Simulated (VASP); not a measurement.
# Fe (P4/nmm) in VASP: further runs

Runs on Fe. Level: PBE. Tasks: single point.

All numbers are computed with VASP 6.6.1; they aren't measurements. Logs are shortened: lines on timing, memory, paths and dates and some standing lists are left out, and cuts for length are marked.

### Step 1. The cell of the first run

Symmetry: P4/nmm, No. 129, tetragonal system. Conventional cell: a = 2.866 Å, b = 2.866 Å, c = 2.866 Å, α = 90.00°, β = 90.00°, γ = 90.00°. Within 3.2 Å of Fe (site symmetry 4mm) lie 14 Fe at 2.45 to 2.87 Å.

### Step 2. Single point, PBE, non-collinear spin, typed start

File INCAR:

```
SYSTEM = Fe
PREC     = Accurate       ! precision mode
ENCUT    = 600            ! plane-wave cutoff, eV
EDIFF    = 1E-6           ! SCF threshold, eV
ISMEAR   = -1             ! smearing method
SIGMA    = 0.27211386245988 ! smearing width, eV
LREAL    = .FALSE.        ! projectors in reciprocal space
LASPH    = .TRUE.         ! aspherical terms in the spheres
NELM     = 200            ! most SCF steps
ALGO     = Normal         ! electronic algorithm
ISIF     = 2              ! what is computed and relaxed
LWAVE    = .FALSE.        ! write WAVECAR
LCHARG   = .FALSE.        ! write CHGCAR
LNONCOLLINEAR= .TRUE.         ! non-collinear magnetism
MAGMOM   = 0 0 2 0.894 0 1.789 ! initial moments
LORBIT   = 11             ! projections on sites
LMAXMIX  = 4              ! l up to which the mixer works
GGA      = PE             ! functional
NBANDS   = 28             ! bands
GGA_COMPAT= .FALSE.
```

File KPOINTS:

```
regular mesh
0
G
  2 2 2
  0 0 0
```

File POSCAR:

```
Fe
1.0
    2.8660000000      0.0000000000      0.0000000000
    0.0000000000      2.8660000000      0.0000000000
    0.0000000000      0.0000000000      2.8660000000
Fe
2
Direct
    0.0000000000      0.0000000000      0.0000000000
    0.5200000000      0.5000000000      0.5000000000
```

Potentials or basis: VASP PAW PBE potentials, release 64 (Fe).

Started as:

```bash
$ cat potpaw_PBE.64/Fe/POTCAR > POTCAR
$ mpirun -np 1 vasp_ncl > vasp.out
```

OUTCAR:

```text
SYSTEM = Fe
   PREC = Accurate
   ENCUT = 600
   EDIFF = 1E-6
   ISMEAR = -1
   LREAL = .FALSE.
   LASPH = .TRUE.
   NELM = 200
   ISIF = 2
   LNONCOLLINEAR = .TRUE.
   LORBIT = 11
   GGA = PE

 ion  position               nearest neighbor table
   1  0.000  0.000  0.000-   2 2.45   2 2.45   2 2.45   2 2.45   2 2.52   2 2.52   2 2.52   2 2.52

   2  0.520  0.500  0.500-   1 2.45   1 2.45   1 2.45   1 2.45   1 2.52   1 2.52   1 2.52   1 2.52

  LATTYP: Found a simple cubic cell.
 ALAT       =     2.8660000000

  Lattice vectors:

 A1 = (   2.8660000000,   0.0000000000,   0.0000000000)
 A2 = (   0.0000000000,   2.8660000000,   0.0000000000)
 A3 = (   0.0000000000,   0.0000000000,   2.8660000000)

Analysis of symmetry for initial positions (statically):
=====================================================================
 Subroutine PRICEL returns:
 Original cell was already a primitive cell.

 Routine SETGRP: Setting up the symmetry group for a
 simple cubic supercell.

 Subroutine GETGRP returns: Found 16 space group operations
 (whereof  8 operations were pure point group operations)
 out of a pool of 48 trial point group operations.

The static configuration has the point symmetry C_4v.
 The point group associated with its full space group is D_4h.

Analysis of symmetry for dynamics (positions and initial velocities):
=====================================================================
 Subroutine PRICEL returns:
 Original cell was already a primitive cell.

 Routine SETGRP: Setting up the symmetry group for a
 simple cubic supercell.

 Subroutine GETGRP returns: Found 16 space group operations
 (whereof  8 operations were pure point group operations)
 out of a pool of 48 trial point group operations.

The dynamic configuration has the point symmetry C_4v.
 The point group associated with its full space group is D_4h.

Analysis of structural, dynamic, and magnetic symmetry:
=====================================================================
 Subroutine PRICEL returns:
 Original cell was already a primitive cell.

 Routine SETGRP: Setting up the symmetry group for a
 simple cubic supercell.

 Subroutine GETGRP returns: Found  1 space group operations
 (whereof  1 operations were pure point group operations)
 out of a pool of 48 trial point group operations.

The overall configuration has the point symmetry C_1 .

 Subroutine INISYM returns: Found  1 space group operations
 (whereof  1 operations are pure point group operations),
[... 107 lines left out ...]
   IVDW    =     0    specifies the selected vdW correction
   LEPSILON=     F    determine dielectric tensor
   LRPA    =     F    only Hartree local field effects (RPA)
  energy-cutoff  :      600.00
  volume of cell :       23.54
 maximum number of plane-waves:      1680
 NGX is ok and might be reduce to    24

 number of electron      15.9999992 magnetization       0.9972204     -0.0014465      4.2610843

 number of electron      15.9999992 magnetization       0.9659356      0.0006050      4.0933603

 Free energy of the ion-electron system (eV)
  ---------------------------------------------------
  ext. energy  EPLUGINS =         0.00000000
  ---------------------------------------------------
  free energy    TOTEN  =       -14.97316652 eV

  energy without entropy =      -13.99709007  energy(sigma->0) =      -14.48512830

 E-fermi :   5.9031     XC(G=0): -12.9040

 val. band max:        5.8589122359   @ k =   0.5000   0.0000   0.0000
 cond. band min:       6.0716779536   @ k =   0.0000   0.0000   0.0000
 fundamental gap:      0.2127657177
 Fermi energy:         5.9031483696

 k-point     1 :       0.0000    0.0000    0.0000
  band No.  band energies     occupation
      1      -2.9409      1.00000
      2      -2.3946      1.00000
      3       0.9211      1.00000
      4       0.9341      1.00000
      5       2.6129      0.99999
      6       2.6231      0.99999
[... 237 lines left out ...]
     27      14.6558      0.00000
     28      14.6558      0.00000

------------------------ aborting loop because EDIFF is reached ----------------------------------------

  FORCE on cell =-STRESS in cart. coord.  units (eV):
  Direction    XX          YY          ZZ          XY          YZ          ZX
  --------------------------------------------------------------------------------------
  -------------------------------------------------------------------------------------
  Total        1.2800002      1.3802091      1.3799319     -0.0000002     -0.0000002     -0.0000008
  in kB       87.1148219     93.9348865     93.9160202     -0.0000118     -0.0000104     -0.0000557
  external PRESSURE =      91.6552429 kB  Pullay stress =       0.0000000 kB

 VOLUME and BASIS-vectors are now :
 -----------------------------------------------------------------------------
  energy-cutoff  :      600.00
  volume of cell :       23.54
      direct lattice vectors                 reciprocal lattice vectors
     2.866000000  0.000000000  0.000000000     0.348918353  0.000000000  0.000000000
     0.000000000  2.866000000  0.000000000     0.000000000  0.348918353  0.000000000
     0.000000000  0.000000000  2.866000000     0.000000000  0.000000000  0.348918353

 POSITION                                       TOTAL-FORCE (eV/Angst)
 -----------------------------------------------------------------------------------
      0.00000      0.00000      0.00000         0.193143      0.000001     -0.000000
      1.49032      1.43300      1.43300        -0.193143     -0.000001      0.000000
 -----------------------------------------------------------------------------------
    total drift:                               -0.000045      0.000000      0.000001

  FREE ENERGIE OF THE ION-ELECTRON SYSTEM (eV)
  ---------------------------------------------------
  free  energy   TOTEN  =       -14.9731665225 eV

  energy  without entropy=      -13.9970900677  energy(sigma->0) =      -14.48512830

 total charge

# of ion       s       p       d       tot
------------------------------------------
    1        0.471   0.510   6.234   7.216
    2        0.471   0.510   6.234   7.216
--------------------------------------------------
tot          0.943   1.021  12.469  14.432

 magnetization (x)

# of ion       s       p       d       tot
------------------------------------------
    1       -0.013   0.012  -0.523  -0.524
    2        0.017   0.035   1.404   1.456
--------------------------------------------------
tot          0.004   0.047   0.881   0.932

 magnetization (y)

# of ion       s       p       d       tot
------------------------------------------
    1        0.000   0.000   0.002   0.002
    2       -0.000  -0.000  -0.001  -0.001
--------------------------------------------------
tot          0.000   0.000   0.001   0.001

 magnetization (z)

# of ion       s       p       d       tot
------------------------------------------
    1        0.012   0.102   2.094   2.208
    2        0.005   0.097   1.639   1.741
--------------------------------------------------
tot          0.017   0.199   3.733   3.949
```

Wall time 40 s (1 thread of Intel Xeon 8481C, shared host); peak memory 0.2 GiB.

What came out:

```yaml
Free_energy: -14.9732 eV
Pressure: 9.2 GPa
Largest_force: 0.193 eV/Å
Band_gap_on_the_k_mesh: zero (bands 16 and 17 overlap by 0.60 eV)
Net_moment: 4.21 μB per cell
Valence_electrons_inside_the_program's_atomic_spheres: Fe 7.22
```

Forces on the atoms (eV/Å):
```
Fe   0.193  0.000  0.000
Fe  -0.193  0.000  0.000
```

Levels at points of the mesh, in eV from the Fermi level:
| k point | band 13 | band 14 | band 15 | band 16 | band 17 | band 18 |
| --- | --- | --- | --- | --- | --- | --- |
| (0.00, 0.00, 0.00) | -0.96 | -0.96 | 0.17 | 0.17 | 0.18 | 1.23 |
| (0.50, 0.00, 0.00) | -1.12 | -0.74 | -0.32 | -0.29 | -0.29 | -0.27 |
| (0.00, 0.50, 0.00) | -0.98 | -0.98 | -0.31 | -0.31 | -0.23 | -0.23 |
| (0.00, 0.00, 0.50) | -0.98 | -0.98 | -0.31 | -0.31 | -0.23 | -0.23 |
| (0.50, 0.50, 0.00) | -0.09 | -0.09 | 0.31 | 0.31 | 0.39 | 0.39 |
| (0.00, 0.50, 0.50) | -0.10 | -0.10 | 0.29 | 0.29 | 0.42 | 0.42 |
| (0.50, 0.00, 0.50) | -0.09 | -0.09 | 0.31 | 0.31 | 0.39 | 0.39 |
| (0.50, 0.50, 0.50) | -1.14 | -1.14 | -1.13 | -1.13 | 1.63 | 1.63 |

Moments on the atoms (μB; x, y, z):
```
Fe  -0.52  0.00  2.21
Fe   1.46  0.00  1.74
```

Caveat: the k points lie up to 1.10 Å⁻¹ apart, too coarse for converged energies and pressures of a metal; so wide a smearing shifts energies and pressures.

### Step 3. Single point, PBE, non-collinear spin, typed start

File INCAR:

```
PREC = Accurate
ENCUT = 600
EDIFF = 1E-6
ISMEAR = -1
SIGMA = 0.27211386245988
LREAL = F
LASPH = T
NELM = 200
ALGO = Normal
ISIF = 2
LWAVE = F
LCHARG = T
LNONCOLLINEAR = T
MAGMOM = 0 0 2 0.518 0 1.932
LORBIT = 11
LMAXMIX = 4
GGA = PE
LVHAR = T
NBANDS = 28
GGA_COMPAT = F
```

File KPOINTS:

```
Automatic mesh
0
Gamma
  2 2 2
```

POSCAR is that of step 2.

Potentials or basis: VASP PAW PBE potentials, release 64 (Fe).

Started as:

```bash
$ cat potpaw_PBE.64/Fe/POTCAR > POTCAR
$ mpirun -np 1 vasp_ncl > vasp.out
```

OUTCAR:

```text
PREC = Accurate
   ENCUT = 600
   EDIFF = 1E-6
   ISMEAR = -1
   LREAL = F
   LASPH = T
   NELM = 200
   ISIF = 2
   LNONCOLLINEAR = T
   LORBIT = 11
   GGA = PE

 ion  position               nearest neighbor table
   1  0.000  0.000  0.000-   2 2.45   2 2.45   2 2.45   2 2.45   2 2.52   2 2.52   2 2.52   2 2.52

   2  0.520  0.500  0.500-   1 2.45   1 2.45   1 2.45   1 2.45   1 2.52   1 2.52   1 2.52   1 2.52

  LATTYP: Found a simple cubic cell.
 ALAT       =     2.8660000000

  Lattice vectors:

 A1 = (   2.8660000000,   0.0000000000,   0.0000000000)
 A2 = (   0.0000000000,   2.8660000000,   0.0000000000)
 A3 = (   0.0000000000,   0.0000000000,   2.8660000000)

Analysis of symmetry for initial positions (statically):
=====================================================================
 Subroutine PRICEL returns:
 Original cell was already a primitive cell.

 Routine SETGRP: Setting up the symmetry group for a
 simple cubic supercell.

 Subroutine GETGRP returns: Found 16 space group operations
 (whereof  8 operations were pure point group operations)
 out of a pool of 48 trial point group operations.

The static configuration has the point symmetry C_4v.
 The point group associated with its full space group is D_4h.

Analysis of symmetry for dynamics (positions and initial velocities):
=====================================================================
 Subroutine PRICEL returns:
 Original cell was already a primitive cell.

 Routine SETGRP: Setting up the symmetry group for a
 simple cubic supercell.

 Subroutine GETGRP returns: Found 16 space group operations
 (whereof  8 operations were pure point group operations)
 out of a pool of 48 trial point group operations.

The dynamic configuration has the point symmetry C_4v.
 The point group associated with its full space group is D_4h.

[... 140 lines left out ...]
  free energy    TOTEN  =       -14.97674065 eV

  energy without entropy =      -13.96501606  energy(sigma->0) =      -14.47087835

 E-fermi :   5.8790     XC(G=0): -12.8998

 val. band max:        5.8245578796   @ k =   0.0000   0.0000   0.0000
 cond. band min:       5.8956242187   @ k =   0.5000   0.0000   0.0000
 fundamental gap:      0.0710663392
 Fermi energy:         5.8789758243

 k-point     1 :       0.0000    0.0000    0.0000
  band No.  band energies     occupation
      1      -2.9836      1.00000
      2      -2.3470      1.00000
      3       0.8845      1.00000
      4       0.8974      1.00000
      5       2.8402      0.99999
      6       2.8500      0.99999
[... 237 lines left out ...]
     27      14.7197      0.00000
     28      14.7197      0.00000

------------------------ aborting loop because EDIFF is reached ----------------------------------------

  FORCE on cell =-STRESS in cart. coord.  units (eV):
  Direction    XX          YY          ZZ          XY          YZ          ZX
  --------------------------------------------------------------------------------------
  -------------------------------------------------------------------------------------
  Total        1.2605258      1.3734773      1.3730964      0.0000039      0.0000019     -0.0000025
  in kB       85.7894240     93.4767292     93.4508074      0.0002653      0.0001292     -0.0001669
  external PRESSURE =      90.9056535 kB  Pullay stress =       0.0000000 kB

 VOLUME and BASIS-vectors are now :
 -----------------------------------------------------------------------------
  energy-cutoff  :      600.00
  volume of cell :       23.54
      direct lattice vectors                 reciprocal lattice vectors
     2.866000000  0.000000000  0.000000000     0.348918353  0.000000000  0.000000000
     0.000000000  2.866000000  0.000000000     0.000000000  0.348918353  0.000000000
     0.000000000  0.000000000  2.866000000     0.000000000  0.000000000  0.348918353

 POSITION                                       TOTAL-FORCE (eV/Angst)
 -----------------------------------------------------------------------------------
      0.00000      0.00000      0.00000         0.123610     -0.000001      0.000000
      1.49032      1.43300      1.43300        -0.123610      0.000001     -0.000000
 -----------------------------------------------------------------------------------
    total drift:                               -0.000050     -0.000001     -0.000000

  FREE ENERGIE OF THE ION-ELECTRON SYSTEM (eV)
  ---------------------------------------------------
  free  energy   TOTEN  =       -14.9767406515 eV

  energy  without entropy=      -13.9650160570  energy(sigma->0) =      -14.47087835

 total charge

# of ion       s       p       d       tot
------------------------------------------
    1        0.469   0.504   6.246   7.220
    2        0.469   0.504   6.246   7.220
--------------------------------------------------
tot          0.939   1.008  12.493  14.439

 magnetization (x)

# of ion       s       p       d       tot
------------------------------------------
    1        0.001   0.015   0.256   0.271
    2        0.001   0.015   0.299   0.316
--------------------------------------------------
tot          0.002   0.030   0.555   0.587

 magnetization (y)

# of ion       s       p       d       tot
------------------------------------------
    1       -0.000  -0.000  -0.000  -0.000
    2       -0.000  -0.000  -0.001  -0.001
--------------------------------------------------
tot         -0.000  -0.000  -0.001  -0.001

 magnetization (z)

# of ion       s       p       d       tot
------------------------------------------
    1        0.008   0.115   2.110   2.233
    2        0.008   0.115   2.105   2.227
--------------------------------------------------
tot          0.016   0.229   4.215   4.460
```

OSZICAR:

```text
N       E                     dE             d eps       ncg     rms          rms(c)
DAV:   1     0.116827645159E+03    0.11683E+03   -0.73071E+03   464   0.163E+03
DAV:   2    -0.115522787449E+02   -0.12838E+03   -0.11995E+03   448   0.315E+02
[... 24 lines left out ...]
DAV:  27    -0.149767361662E+02   -0.30130E-05   -0.12325E-04   728   0.207E-01    0.187E-02
DAV:  28    -0.149767386167E+02   -0.24505E-05   -0.66577E-06   668   0.568E-02    0.167E-02
DAV:  29    -0.149767384390E+02    0.17773E-06   -0.16883E-04   588   0.329E-01    0.136E-02
DAV:  30    -0.149767385941E+02   -0.15516E-06   -0.25356E-04   732   0.377E-01    0.101E-02
DAV:  31    -0.149767400214E+02   -0.14273E-05   -0.12177E-04   784   0.256E-01    0.683E-03
DAV:  32    -0.149767406515E+02   -0.63007E-06   -0.67009E-06   644   0.413E-02
   1 F= -.14976741E+02 E0= -.14470878E+02  d E =-.101172E+01  mag=     0.6092    -0.0011     4.6291
```

Run time: 31 s. Hardware: 1 thread of Intel Xeon 8481C, shared host; peak memory 0.19 GiB.

Results:

| Quantity | Value |
| --- | --- |
| Free energy | -14.9767 eV |
| Pressure | 9.1 GPa |
| Largest force | 0.124 eV/Å |
| Band gap on the k mesh | zero (bands 16 and 17 overlap by 0.44 eV) |
| Net moment | 4.67 μB per cell |
| Valence electrons inside the program's atomic spheres | Fe 7.22 |

Forces on the atoms (eV/Å):
```
Fe   0.124  0.000  0.000
Fe  -0.124  0.000  0.000
```

Levels at points of the mesh, in eV from the Fermi level:
```
           k point  band 14  band 15  band 16  band 17  band 18  band 19
(0.00, 0.00, 0.00)    -0.60    -0.08    -0.08    -0.05     1.38     1.41
(0.50, 0.00, 0.00)    -0.67    -0.29    -0.24    -0.24    -0.22    -0.22
(0.00, 0.50, 0.00)    -0.95    -0.27    -0.27    -0.17    -0.17    -0.13
(0.00, 0.00, 0.50)    -0.95    -0.27    -0.27    -0.17    -0.17    -0.13
(0.50, 0.50, 0.00)    -0.10     0.20     0.20     0.47     0.47     1.27
(0.00, 0.50, 0.50)    -0.12     0.17     0.17     0.49     0.49     1.23
(0.50, 0.00, 0.50)    -0.10     0.20     0.20     0.47     0.47     1.27
(0.50, 0.50, 0.50)    -1.07    -1.07    -1.07     1.68     1.68     1.69
```

Moments on the atoms (μB; x, y, z):
```
Fe  0.27 0.00 2.23
Fe  0.32 0.00 2.23
```

Caveat: the k points lie up to 1.10 Å⁻¹ apart, too coarse for converged energies, forces and pressures; so wide a smearing shifts energies and pressures.

The gap in the log of VASP goes by the Fermi energy; the results here count the filled bands.